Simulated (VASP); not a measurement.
# TePtS in VASP: a series of runs, part 3 of 3

VASP 6.6.1.

## Step 5: Single point, r2SCAN

The input, POSCAR:

```
TePtS
1.0
    3.7733859960      0.0000000000      0.0000000000
   -1.8866929980      3.2678481309      0.0000000000
    0.0000000000      0.0000000000     30.1057745008
Pt S Te
1 1 1
Direct
    0.0000000000      0.0000000000      0.3015164514
    0.3333333333      0.6666666667      0.3415033736
    0.6666666667      0.3333333333      0.2538180888
```

The input, INCAR.step1:

```
SYSTEM = TePtS
PREC = Accurate ; ENCUT = 520
ISMEAR = 0 ; SIGMA = 0.01
LREAL = .FALSE. ; LASPH = .TRUE.
NELM = 60 ; LDIPOL = .TRUE.
IDIPOL = 3 ; DIPOL = 0.5 0.5 0.299
NBANDS = 18 ; GGA = PE
ALGO = Normal ; EDIFF = 1E-4
LWAVE = .TRUE. ; LCHARG = .FALSE.
```

The input, INCAR.step2:

```
SYSTEM = TePtS
PREC = Accurate ; ENCUT = 520
EDIFF = 1E-6 ; ISMEAR = 0
SIGMA = 0.01 ; LREAL = .FALSE.
LASPH = .TRUE. ; NELM = 60
ALGO = Normal ; ISIF = 2
LWAVE = .FALSE. ; LCHARG = .TRUE.
LDIPOL = .TRUE. ; IDIPOL = 3
DIPOL = 0.5 0.5 0.299 ; METAGGA = R2SCAN
LMIXTAU = .TRUE. ; LELF = .TRUE.
LVHAR = .TRUE. ; LVACPOTAV = .TRUE.
NBANDS = 18 ; ISTART = 1
```

The input, KPOINTS:

```
Automatic mesh
0
G
  6 6 1
  0 0 0
```

Potentials or basis: VASP PAW PBE potentials, release 64 (Pt, S, Te).

Run with:

```console
> cat potpaw_PBE.64/Pt/POTCAR potpaw_PBE.64/S/POTCAR potpaw_PBE.64/Te/POTCAR > POTCAR
> cp INCAR.step1 INCAR
> mpirun -np 1 vasp_std > vasp.out
> cp INCAR.step2 INCAR
> mpirun -np 1 vasp_std > vasp.out
```

OUTCAR:

```text
SYSTEM = TePtS
   PREC = Accurate
   ENCUT = 520
   EDIFF = 1E-6
   ISMEAR = 0
   LREAL = .FALSE.
   LASPH = .TRUE.
   NELM = 60
   ISIF = 2
   METAGGA = R2SCAN
   ISTART = 1

 ion  position               nearest neighbor table
   1  0.000  0.000  0.302-   2 2.49   2 2.49   2 2.49   3 2.61   3 2.61   3 2.61
   2  0.333  0.667  0.342-   1 2.49   1 2.49   1 2.49
   3  0.667  0.333  0.254-   1 2.61   1 2.61   1 2.61

  LATTYP: Found a hexagonal cell.
 ALAT       =     3.7733859960
 C/A-ratio  =     7.9784507953

  Lattice vectors:

 A1 = (   3.7733859960,   0.0000000000,   0.0000000000)
 A2 = (  -1.8866929980,   3.2678481309,   0.0000000000)
 A3 = (   0.0000000000,   0.0000000000,  30.1057745008)

Analysis of symmetry for initial positions (statically):
=====================================================================
 Subroutine PRICEL returns:
 Original cell was already a primitive cell.

 Routine SETGRP: Setting up the symmetry group for a
 hexagonal supercell.

 Subroutine GETGRP returns: Found  6 space group operations
 (whereof  6 operations were pure point group operations)
 out of a pool of 24 trial point group operations.

The static configuration has the point symmetry C_3v.

Analysis of symmetry for dynamics (positions and initial velocities):
=====================================================================
 Subroutine PRICEL returns:
 Original cell was already a primitive cell.

 Routine SETGRP: Setting up the symmetry group for a
 hexagonal supercell.

 Subroutine GETGRP returns: Found  6 space group operations
 (whereof  6 operations were pure point group operations)
 out of a pool of 24 trial point group operations.

The dynamic configuration has the point symmetry C_3v.

 Subroutine INISYM returns: Found  6 space group operations
 (whereof  6 operations are pure point group operations),
 and found     1 'primitive' translations

----------------------------------------------------------------------------------------

                                     Primitive cell

  volume of cell :     371.2299

  direct lattice vectors                    reciprocal lattice vectors
     3.773385996  0.000000000  0.000000000     0.265013969  0.153005886  0.000000000
    -1.886692998  3.267848131  0.000000000     0.000000000  0.306011773  0.000000000
     0.000000000  0.000000000 30.105774501     0.000000000  0.000000000  0.033216219

  length of vectors
     3.773385996  3.773385996 30.105774501     0.306011773  0.306011773  0.033216219

  position of ions in fractional coordinates (direct lattice)
     0.000000000  0.000000000  0.301516451
     0.333333333  0.666666667  0.341503374
     0.666666667  0.333333333  0.253818089

  ion indices of the primitive-cell ions
   primitive index   ion index
                 1           1
                 2           2
                 3           3

----------------------------------------------------------------------------------------

 KPOINTS: Automatic mesh

Automatic generation of k-mesh.
 Grid dimensions read from file:
 generate k-points for:    6    6    1

 Generating k-lattice:

  Cartesian coordinates                     Fractional coordinates (reciprocal lattice)
     0.044168995  0.025500981  0.000000000     0.166666667  0.000000000  0.000000000
     0.000000000  0.051001962  0.000000000     0.000000000  0.166666667  0.000000000
     0.000000000  0.000000000  0.033216219     0.000000000  0.000000000  1.000000000

  Length of vectors
     0.051001962  0.051001962  0.033216219

  Shift w.r.t. Gamma in fractional coordinates (k-lattice)
     0.000000000  0.000000000  0.000000000

 Subroutine IBZKPT returns following result:
 ===========================================

 Found      7 irreducible k-points:

 Following reciprocal coordinates:
            Coordinates               Weight
  0.000000  0.000000  0.000000      1.000000
  0.166667 -0.000000  0.000000      6.000000
  0.333333  0.000000  0.000000      6.000000
  0.500000 -0.000000  0.000000      3.000000
  0.166667  0.166667  0.000000      6.000000
  0.333333  0.166667  0.000000     12.000000
  0.333333  0.333333  0.000000      2.000000
   k-points           NKPTS =      7   k-points in BZ     NKDIM =      7   number of bands    NBANDS=     18
   number of dos      NEDOS =    301   number of ions     NIONS =      3
   total plane-waves  NPLWV = 175616
   dimension x,y,z NGX =    28 NGY =   28 NGZ =  224
   dimension x,y,z NGXF=    56 NGYF=   56 NGZF=  448
   ions per type =               1   1   1
   NGX,Y,Z   is equivalent  to a cutoff of  12.34, 12.34, 12.37 a.u.
   NGXF,Y,Z  is equivalent  to a cutoff of  24.67, 24.67, 24.74 a.u.
 SYSTEM =  TePtS
   PREC   = accura    normal or accurate (medium, high low for compatibility)
   ISTART =      1    job   : 0-new  1-cont  2-samecut
   ICHARG =      0    charge: 1-file 2-atom 10-const
   ISPIN  =      1    spin polarized calculation?
   LNONCOLLINEAR =      F non collinear calculations
   LSORBIT =      F    spin-orbit coupling
   LASPH  =      T    aspherical Exc in radial PAW
   ENCUT  =  520.0 eV  38.22 Ry    6.18 a.u.   7.02  7.02 55.98*2*pi/ulx,y,z
   NELM   =     60;   NELMIN=  2; NELMDL=  0     # of ELM steps
   EDIFF  = 0.1E-05   stopping-criterion for ELM
   LREAL  =      F    real-space projection
   EDIFFG = 0.1E-04   stopping-criterion for IOM
   NSW    =      0    number of steps for IOM
   IBRION =     -1    ionic relax: 0-MD 1-quasi-New 2-CG
   NFREE  =      0    steps in history (QN), initial steepest desc. (CG)
   ISIF   =      2    stress and relaxation
   ISYM   =      2    0-nonsym 1-usesym 2-fastsym
   POTIM  = 0.5000    time-step for ionic-motion
   TEBEG  =    0.0;   TEEND  =   0.0 temperature during run
   PSTRESS=    0.0 pullay stress
   NELECT =      22.0000    total number of electrons
   NUPDOWN=      -1.0000    fix difference up-down
   EMIN   =  10.00;   EMAX   =-10.00  energy-range for DOS
   EFERMI =   0.00;   METHOD = LEGACY
   ISMEAR =     0;   SIGMA  =   0.01  broadening in eV -4-tet -1-fermi 0-gaus
   EFERMI_NEDOS =   21; number of points for ismear=-14 and -15
   IALGO  =     38    algorithm
   IMIX   =      4    mixing-type and parameters
     AMIX     =   0.40;   BMIX     =  1.00
     AMIX_MAG =   1.60;   BMIX_MAG =  1.00
  volume/ion in A,a.u.               =     123.74       835.06
  Fermi-wavevector in a.u.,A,eV,Ry     =   0.638266  1.206147  5.542782  0.407383
  Thomas-Fermi vector in A             =   1.703549
   LORBIT       =      0    0 simple, 1 ext, 2 COOP (PROOUT), +10 PAW based schemes
   METAGGA = R2SCAN    functional components
   LHFCALC =     F    Hartree Fock is set to
   AEXX    =    0.0000 exact exchange contribution
   IVDW    =     0    specifies the selected vdW correction
   LEPSILON=     F    determine dielectric tensor
   LRPA    =     F    only Hartree local field effects (RPA)
 non-spin polarized calculation
 Gauss-broadening in eV      SIGMA  =   0.01
  energy-cutoff  :      520.00
  volume of cell :      371.23
 maximum number of plane-waves:     10031
 NGX is ok and might be reduce to    28
   NGX = 13   NGY = 13   NGZ =111

 number of electron      21.9999997 magnetization

 dipolmoment           0.000000      0.000000      0.108358 electrons x Angstroem

 Free energy of the ion-electron system (eV)
  ---------------------------------------------------
  ext. energy  EPLUGINS =         0.00000000
  ---------------------------------------------------
  free energy    TOTEN  =       -85.89843608 eV

  energy without entropy =      -85.89843608  energy(sigma->0) =      -85.89843608

 E-fermi :  -3.5393     XC(G=0):  -2.2597

 val. band max:       -3.6139462343   @ k =   0.1667  -0.0000   0.0000
 cond. band min:      -2.5142272840   @ k =   0.3333   0.3333   0.0000
 fundamental gap:      1.0997189502
 Fermi energy:        -3.5392850789

 k-point     1 :       0.0000    0.0000    0.0000
  band No.  band energies     occupation
      1     -17.5567      2.00000
      2     -15.3915      2.00000
      3      -8.9883      2.00000
      4      -8.9883      2.00000
      5      -8.9109      2.00000
      6      -6.8402      2.00000
[... 10 lines left out ...]
     17       2.6279      0.00000
     18       2.8485      0.00000
[... 109 lines left out ...]
      2     -14.8993      2.00000
      3      -9.2906      2.00000
      4      -9.0532      2.00000
      5      -8.4913      2.00000
      6      -7.3278      2.00000
[... 10 lines left out ...]
     17       5.1520      0.00000
     18       5.9526      0.00000

------------------------ aborting loop because EDIFF is reached ----------------------------------------

  FORCE on cell =-STRESS in cart. coord.  units (eV):
  Direction    XX          YY          ZZ          XY          YZ          ZX
  --------------------------------------------------------------------------------------
  -------------------------------------------------------------------------------------
  Total       -0.0436272     -0.0436272     -0.0931444      0.0000000      0.0000000      0.0000000
  in kB       -0.1882889     -0.1882889     -0.4019984      0.0000000      0.0000000      0.0000000
  external PRESSURE =      -0.2595254 kB  Pullay stress =       0.0000000 kB

 VOLUME and BASIS-vectors are now :
 -----------------------------------------------------------------------------
  energy-cutoff  :      520.00
  volume of cell :      371.23
      direct lattice vectors                 reciprocal lattice vectors
     3.773385996  0.000000000  0.000000000     0.265013969  0.153005886  0.000000000
    -1.886692998  3.267848131  0.000000000     0.000000000  0.306011773  0.000000000
     0.000000000  0.000000000 30.105774501     0.000000000  0.000000000  0.033216219

 POSITION                                       TOTAL-FORCE (eV/Angst)
 -----------------------------------------------------------------------------------
      0.00000      0.00000      9.07739        -0.000000     -0.000000      0.000128
     -0.00000      2.17857     10.28122         0.000000     -0.000000     -0.028782
      1.88669      1.08928      7.64139        -0.000000      0.000000      0.028654
 -----------------------------------------------------------------------------------
    total drift:                               -0.000002      0.000001     -0.000297

  FREE ENERGIE OF THE ION-ELECTRON SYSTEM (eV)
  ---------------------------------------------------
  free  energy   TOTEN  =       -85.8984360783 eV

  energy  without entropy=      -85.8984360783  energy(sigma->0) =      -85.89843608

 vacuum level on the upper side and lower side of the slab         2.989         1.399
```

It took 9.6 min on 1 thread of Intel Xeon 8259CL, shared host; peak memory 0.5 GiB.

Results:

```yaml
Free_energy: -85.8984 eV
Largest_force: 0.029 eV/Å
Band_gap_on_the_k_mesh: 1.10 eV (least direct gap 1.70 eV)
```

Forces in eV/Å, atoms in the order of the input:
```
Pt   0.000  0.000  0.000
S    0.000  0.000 -0.029
Te   0.000  0.000  0.029
```

Caveat: the PAW data sets were made with another functional, which shifts forces and pressure a little; spin-orbit coupling is left out, which moves the levels of the heavy elements.

## Step 6: Overview

| level | potentials or basis | gap on the mesh (eV) | largest force (eV/Å) |
| --- | --- | --- | --- |
| PBE | VASP PAW PBE potentials, release 64 (Pt, S, Te) | 0.96 | 0.20 |
| LDA | VASP PAW LDA potentials, release 64 (Pt, S, Te) | 0.92 | 0.58 |
| r2SCAN | VASP PAW PBE potentials, release 64 (Pt, S, Te) | 1.10 | 0.03 |

Alike in all rows: task single point; no spin polarisation; cell as given; k mesh 6 × 6 × 1; cutoff (eV) 520; smearing gaussian 0.01 eV.

Caveats: spin-orbit coupling is left out, which moves the levels of the heavy elements; the PAW data sets were made with another functional, which shifts forces and pressure a little (at least some runs).

Absolute energies hang on the potentials; compare differences alone.
